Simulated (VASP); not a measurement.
Input of a VASP 6.6.1 run:

The input INCAR:

```
SYSTEM = Pt
  ALGO = Normal
  EDIFF = 1E-6
  ENCUT = 500
  GGA = PS
  GGA_COMPAT = .FALSE.
  ISIF = 2
  ISMEAR = 0
  LASPH = .TRUE.
  LCHARG = .FALSE.
  LREAL = .FALSE.
  LWAVE = .FALSE.
  NBANDS = 11
  NELM = 120
  PREC = Accurate
  SIGMA = 0.1
```

File KPOINTS:

```
k-points
0
G
  18 18 18
  0 0 0
```

Contents of POSCAR:

```
Pt
1.0
    0.0000000000      1.9589238156      1.9589238156
    1.9589238156      0.0000000000      1.9589238156
    1.9589238156      1.9589238156      0.0000000000
Pt
1
Direct
    0.0000000000      0.0000000000      0.0000000000
```

Potentials or basis: VASP PAW PBE potentials, release 64 (Pt).

Launch:

```sh
$ cat potpaw_PBE.64/Pt/POTCAR > POTCAR
$ mpirun -np 1 vasp_std > vasp.out
```

(1) Predict the pressure.

(2) What does it give for the band gap on the k mesh?

## Answers

(1) -0.4 GPa.

(2) zero (bands 5 and 6 overlap by 2.24 eV).

Caveat: the PAW data sets were made with another functional, which shifts forces and pressure a little; spin-orbit coupling is left out, which moves the levels of the heavy elements.

The PBEsol single point behind this took 22 s of wall time on one MPI rank of Intel Xeon 8481C. The host was shared with other jobs, which can slow a run.
